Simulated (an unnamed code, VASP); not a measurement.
# MgF2: VASP beside the unnamed code

```
Mg F
1.0
     4.61520    0.00000    0.00000
     0.00000    4.61520    0.00000
     0.00000    0.00000    3.04778
Mg F
2 4
Direct
  0.50000 0.50000 0.50000
  0.00000 0.00000 0.00000
  0.69708 0.69708 0.00000
  0.80292 0.19708 0.50000
  0.30292 0.30292 0.00000
  0.19708 0.80292 0.50000
```

Alike in both runs: functional PBE; k mesh 7 × 7 × 11; occupations fermi-dirac, width 0.01 eV; no spin polarisation.

The unnamed code relaxed the structure, and its values are those at the end. VASP's run is a single point on that final structure, the one shown.

```csv
,VASP,unnamed code
version,VASP 6.6.1,unnamed code
potentials or method,"VASP PAW PBE potentials, release 64 (Mg, F)","plane-wave PAW, scalar-relativistic"
plane-wave cutoff (eV),600,420
valence electrons in the cell,32,48
```

VASP gave:

```
gap on the k mesh at the Fermi level (eV) : 7.13
pressure (GPa)                            : 4.1
rms of the force components (eV/Å)        : 0.011
```

Q: What did the unnamed code give for the same quantities?

A: gap on the k mesh at the Fermi level (eV): 7.17; pressure (GPa): 5.2; rms of the force components (eV/Å): 0.011.

VASP's potentials hold 32 valence electrons a cell and the unnamed code's 48, so a difference there can come from the potentials and not from the codes. The unnamed code's warnings: stress scf threshold loose.

Run times:

|  | VASP | unnamed code |
| --- | --- | --- |
| wall time | not given | 12 s |
| run on | 1 core | 1 thread |
| processor | Intel Xeon 6975P-C (Granite Rapids) | Arm Neoverse V1 |
| launch command | `mpirun -np 1 vasp_std > vasp.out` | `dft run input.yaml --threads 1 --pin off --max-ram 3072MiB --backend cpu --events-out ev --progress --plain --runs-dir out` |

Each run was timed once on a host shared with other jobs, which can slow it. The unnamed code's time covers its whole relaxation, of 2 steps. The unnamed code was a development build.
